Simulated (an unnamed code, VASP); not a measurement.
# One calculation of Ba, two programs

```xyz
1
Lattice="-2.5395 2.5395 2.5395 2.5395 -2.5395 2.5395 2.5395 2.5395 -2.5395" Properties=species:S:1:pos:R:3 pbc="T T T"
Ba    0.0000    0.0000    0.0000
```

Change from the starting cell: volume scaled by 1.04.

Alike in both runs: task single point; functional RPBE; dispersion D3(BJ); k mesh 6 × 6 × 6; occupations gaussian, width 0.1 eV; non-collinear spin, spin-orbit coupling.

|  | VASP | unnamed code |
| --- | --- | --- |
| version | VASP 6.6.1 | unnamed code |
| potentials or method | VASP PAW PBE potentials, release 64 (Ba_sv), cutoff 520 eV | all-electron LAPW, relativistic spinors |

The unnamed code gave:

```
pressure (GPa) : -5.4
```

Q: What did VASP give for the same quantities?

A: Pressure (GPa): -5.3.

VASP's potentials were made for PBE, not for RPBE. The unnamed code ran all-electron here, and VASP with PAW potentials.

Noted on the unnamed code's run: the k mesh is thin for a metal, which can move the energy by tens of meV per atom.

Time and hardware:

- unnamed code: 6.2 s of wall time on 1 thread of an Intel Xeon Platinum 8488C (Sapphire Rapids), started by `dft run input.yaml --threads 1 --pin off --max-ram 2560MiB --backend cpu --events-out ev --progress --plain --runs-dir out`.

Each time is that of a single run on a host shared with other jobs, which can slow it. A run may also have computed things that aren't shown. The unnamed code was a development build.
